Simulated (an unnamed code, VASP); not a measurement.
**Two plane-wave programs on CoO**

```
Co O
1.0
     2.61615    0.00000    0.00000
     0.00000    2.61615    0.00000
     0.00000    0.00000    2.61615
Co O
1 1
Cartesian
  0.0000 0.0000 0.0000
  1.3081 1.3081 1.3081
```

Alike in both runs: task single point; functional PBE; k mesh 16 × 16 × 16; occupations gaussian, width 0.05 eV; no spin polarisation; Hubbard terms Co d U = 4.0 eV.

```csv
,VASP,unnamed code
version,VASP 6.6.1,unnamed code
potentials or method,"VASP PAW PBE potentials, release 64 (Co_sv, O)","scalar-relativistic, plane waves, PAW"
plane-wave cutoff (eV),700,420
valence electrons in the cell,23,23
```

The unnamed code gave:

```
gap on the k mesh at the Fermi level (eV) : none
pressure (GPa)                            : -11.3
```

Q: What did VASP give for the same quantities?

A: gap on the k mesh at the Fermi level (eV): none; pressure (GPa): -13.1.

The programs project onto different local orbitals, so the same U acts differently, and such runs can settle in different states. A gap of «none» marks a metal or a gap that the smearing closes. The unnamed code's warnings: filled band counts differ across k points.

Run times:

- unnamed code: 7 s of wall time on 1 thread of an Arm Neoverse V1, started by `dft run input.yaml --threads 1 --pin off --max-ram 2560MiB --backend cpu --events-out ev --progress --plain --runs-dir out`.

Each time is that of a single run on a host shared with other jobs, which can slow it. A run may also have computed things that aren't shown. The unnamed code was a development build.
